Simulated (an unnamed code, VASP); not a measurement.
# One calculation of LiBr, two programs

```xyz
2
Lattice="0.0000 2.7506 2.7506 2.7506 0.0000 2.7506 2.7506 2.7506 0.0000" Properties=species:S:1:pos:R:3 pbc="T T T"
Br    2.7506    2.7506    2.7506
Li    0.0000    0.0000    0.0000
```

Alike in both runs: functional r2SCAN; k mesh 8 × 8 × 8; occupations fermi-dirac, width 0.05 eV; no spin polarisation.

|  | VASP | unnamed code |
| --- | --- | --- |
| version | VASP 6.6.1 | unnamed code |
| potentials or method | VASP PAW PBE potentials, release 64 (Br, Li_sv) | unnamed-code PAW |
| plane-wave cutoff (eV) | 830 | 500 |
| valence electrons in the cell | 10 | 10 |
| task | single point | band structure |

|  | VASP | unnamed code | unnamed code less VASP |
| --- | --- | --- | --- |
| gap on the k mesh at the Fermi level (eV) | 5.87 | 5.82 | -0.050 |
| least direct gap on the mesh (eV) | 5.87 | 5.82 | -0.050 |
| pressure (GPa) | -0.7 | -0.3 | +0.38 |

VASP's potentials were made for PBE, not for r2SCAN. The functional is the same, so the differences come from potentials, cutoffs and numerics.

Cost of the runs:

- unnamed code: 2.8 s of wall time on 2 threads of an Arm Neoverse V2, started by `dft run input.yaml --threads 2 --pin off --max-ram 5632MiB --backend cpu --events-out ev --progress --plain --runs-dir out`.

Each run was timed once on a host shared with other jobs, which can slow it. A run may also have computed things that aren't shown. The unnamed code was a development build. These times show the scale of the cost.
